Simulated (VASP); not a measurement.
HfMg2: single point with PBE

Crystal: HfMg2.

```
Mg Hf
1.0
     0.00000    3.47280    3.47280
     3.47280    0.00000    3.47280
     3.47280    3.47280    0.00000
Mg Hf
2 1
Direct
  0.25000 0.25000 0.25000
  0.75000 0.75000 0.75000
  0.00000 0.00000 0.00000
```

```
Program             : VASP 6.6.1
Task                : single point
Functional          : PBE
Potentials or basis : VASP PAW PBE potentials, release 64 (Mg, Hf_pv)
Cutoff              : 520 eV
k mesh              : 12 × 12 × 12
Occupations         : gaussian, width 0.1 eV
Spin                : no spin polarisation
```

```yaml
Pressure: -0.1 GPa
Band_gap_on_the_k_mesh: zero (bands 7 and 8 overlap by 0.39 eV)
```

Levels at points of the mesh, in eV from the Fermi level:
```
           k point  band 5  band 6  band 7  band 8  band 9  band 10
(0.00, 0.00, 0.00)   -0.54   -0.54   -0.54    0.95    0.95     4.21
(0.50, 0.00, 0.00)   -2.70   -0.27   -0.27    0.47    1.36     1.36
(0.50, 0.50, 0.00)   -2.45   -1.74    0.22    0.60    0.60     1.18
```

It took 110 s on 1 thread of Intel(R) Xeon(R) Platinum 8259CL CPU @ 2.50GHz (Skylake/Cascade Lake), on a shared host, peak memory 0.28 GiB.

Caveat: spin-orbit coupling is left out, which moves the levels of the heavy elements.
